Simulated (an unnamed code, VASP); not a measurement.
W20O: VASP beside the unnamed code

INCAR

```
ALGO = Normal
EDIFF = 1E-6
ENCUT = 520
GGA = PE
GGA_COMPAT = F
ISIF = 2
ISMEAR = 1
IVDW = 12
LASPH = T
LCHARG = F
LREAL = F
LWAVE = F
NBANDS = 159
NELM = 120
NELMDL = -8
PREC = Accurate
SIGMA = 0.1
```

Contents of KPOINTS:

```
k-points
0
Gamma
  1 1 1
```

POSCAR

```
W20O
1.0
    6.3200000000      0.0000000000      0.0000000000
    0.0000000000      6.3200000000      0.0000000000
    0.0000000000      0.0000000000     22.8200000000
W O
20 1
Direct
    0.0000000000      0.0000000000      0.1095530200
    0.5000000000      0.0000000000      0.1095530200
    0.0000000000      0.5000000000      0.1095530200
    0.5000000000      0.5000000000      0.1095530200
    0.2500000000      0.2500000000      0.1787905300
    0.7500000000      0.2500000000      0.1787905300
    0.2500000000      0.7500000000      0.1787905300
    0.7500000000      0.7500000000      0.1787905300
    0.0002660400      0.0027796700      0.2476007900
    0.4997559600      0.0027883100      0.2476035100
    0.0011314800      0.4956128500      0.2481680700
    0.4988855900      0.4956209100      0.2481738400
    0.2499797800      0.2484487400      0.3200537800
    0.7499789300      0.2535935300      0.3206694700
    0.2499771100      0.7513945800      0.3159092100
    0.7499712900      0.7527736100      0.3140295500
   -0.0136951900     -0.0338478500      0.3823976800
    0.5137457700     -0.0339668700      0.3824058700
   -0.0023793900      0.5219335000      0.3846621700
    0.5021643100      0.5219678500      0.3846723000
    0.2498767100      0.3559927400      0.4152036000
```

Input for the unnamed code:

```yaml
crystal:
  lattice:
    - [6.32, 0.0, 0.0]
    - [0.0, 6.32, 0.0]
    - [0.0, 0.0, 22.82]
  atoms:
    - { symbol: W, position: [0.0, 0.0, 0.10955302] }
    - { symbol: W, position: [0.5, 0.0, 0.10955302] }
    - { symbol: W, position: [0.0, 0.5, 0.10955302] }
    - { symbol: W, position: [0.5, 0.5, 0.10955302] }
    - { symbol: W, position: [0.25, 0.25, 0.17879053] }
    - { symbol: W, position: [0.75, 0.25, 0.17879053] }
    - { symbol: W, position: [0.25, 0.75, 0.17879053] }
    - { symbol: W, position: [0.75, 0.75, 0.17879053] }
    - { symbol: W, position: [0.00026604, 0.00277967, 0.24760079] }
    - { symbol: W, position: [0.49975596, 0.00278831, 0.24760351] }
    - { symbol: W, position: [0.00113148, 0.49561285, 0.24816807] }
    - { symbol: W, position: [0.49888559, 0.49562091, 0.24817384] }
    - { symbol: W, position: [0.24997978, 0.24844874, 0.32005378] }
    - { symbol: W, position: [0.74997893, 0.25359353, 0.32066947] }
    - { symbol: W, position: [0.24997711, 0.75139458, 0.31590921] }
    - { symbol: W, position: [0.74997129, 0.75277361, 0.31402955] }
    - { symbol: W, position: [-0.01369519, -0.03384785, 0.38239768] }
    - { symbol: W, position: [0.51374577, -0.03396687, 0.38240587] }
    - { symbol: W, position: [-0.00237939, 0.5219335, 0.38466217] }
    - { symbol: W, position: [0.50216431, 0.52196785, 0.3846723] }
    - { symbol: O, position: [0.24987671, 0.35599274, 0.4152036] }
hamiltonian:
  xc: pbe
  dispersion: d3bj
kpoints:
  mp_grid: { grid: [1, 1, 1] }
scf:
  occupations: { method: methfessel_paxton, width: 0.1 }
  max_iter: 140
  lower_state_search: "off"
output:
  forces: true
```

Alike in both runs: task single point; functional PBE; dispersion D3(BJ); k mesh 1 × 1 × 1; occupations methfessel-paxton of order 1, width 0.1 eV; no spin polarisation.

|  | VASP | unnamed code |
| --- | --- | --- |
| version | VASP 6.6.1 | unnamed code |
| potentials or method | VASP PAW PBE potentials, release 64 (W_sv, O) | scalar-relativistic, plane waves, PAW |
| plane-wave cutoff (eV) | 520 | 420 |
| valence electrons in the cell | 286 | 286 |

|  | VASP | unnamed code | unnamed code less VASP |
| --- | --- | --- | --- |
| rms of the force components (eV/Å) | 0.651 | 0.654 | +0.0035 |

Atom by atom the forces differ by 0.032 eV/Å (rms over components).

The k mesh is coarse, so the values compare programs but aren't converged. Spin-orbit coupling is off throughout.

Time and hardware:

- unnamed code: 3.6 s of wall time on 1 NVIDIA H100 GPU, with 2 threads of an AMD EPYC 7R13 (Zen 3).

Each run was timed once on a shared host, so it is rough. A run may also have computed things that aren't shown. The unnamed code was a development build.
